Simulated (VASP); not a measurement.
A run of VASP 6.6.1:

File INCAR:

```
ALGO = Normal
EDIFF = 1E-6
ENCUT = 500
GGA = PE
GGA_COMPAT = F
ISIF = 2
ISMEAR = 0
LASPH = T
LCHARG = F
LREAL = F
LWAVE = F
NBANDS = 15
NELM = 120
PREC = Accurate
SIGMA = 0.05
```

KPOINTS

```
k-points
0
Gamma
  6 6 6
```

The input POSCAR:

```
CsCl
1.0
    4.2260750000      0.0000000000      0.0000000000
    0.0000000000      4.2260750000      0.0000000000
    0.0000000000      0.0000000000      4.1230000000
Cs Cl
1 1
Direct
    0.0000000000      0.0000000000      0.0000000000
    0.5000000000      0.5000000000      0.5000000000
```

Potentials or basis: VASP PAW PBE potentials, release 64 (Cs_sv, Cl).

Run with:

```bash
$ cat potpaw_PBE.64/Cs_sv/POTCAR potpaw_PBE.64/Cl/POTCAR > POTCAR
$ mpirun -np 1 vasp_std > vasp.out
```

Hardware: 1 thread of Intel Xeon 8259CL, on a shared host.

How long does it take, and how much memory?

Wall time 40 s on 1 thread of Intel Xeon 8259CL (shared host), peak memory 0.2 GiB. Counts: scf iterations 12, k points 40.
